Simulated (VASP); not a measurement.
Runs of VASP 6.6.1 on Y. The structure is that of space group Fd-3m (No. 227), or close to it. The cells are those of the table. 

| task | cell | cutoff (eV) | gap on the mesh (eV) | pressure (GPa) |
| --- | --- | --- | --- | --- |
| electric field gradients | a = 5.010 Å, angles 60.0°, 2 atoms | 520 | none | (a) |
| electric field gradients | a = 5.074 Å, angles 60.0°, 2 atoms | 520 | none | -0.5 |
| single point | a = 4.943 Å, angles 60.0°, 2 atoms | 520 | none | 0.3 |
| electric field gradients | a = 4.977 Å, angles 60.0°, 2 atoms | 520 | none | 0.0 |
| single point | a = 5.074 Å, angles 60.0°, 2 atoms | 520 | none | -0.5 |
| relaxation of cell and atoms | relaxed from a = 4.553 Å, angles 60.0°, 2 atoms | 600 | none | 0.0 |
| electric field gradients | a = 4.876 Å, angles 60.0°, 2 atoms | 520 | none | 0.9 |

Alike in all rows: level PBE; potentials or basis VASP PAW PBE potentials, release 64 (Y_sv); no spin polarisation; k mesh 9 × 9 × 9; smearing fermi-dirac 0.05 eV.

Estimate the missing entries.

(a) -0.2.

A k mesh can miss the band edges, and the runs leave out spin-orbit coupling on Y.

A gap of «none» marks levels without a gap at the run's occupations.

Timing: 7 timed runs behind this (inputs of 2 atoms) took 25 s to 2.2 min of wall time each (median 56 s), on one MPI rank of Intel Xeon 6975P-C (Granite Rapids) or Intel Xeon Platinum 8375C (Ice Lake). For example: PBE single point (2 runs), 49 to 56 s each; PBE cell relaxation, 2.2 min. This isn't a like-for-like benchmark. The hosts were shared, so the times are rough.
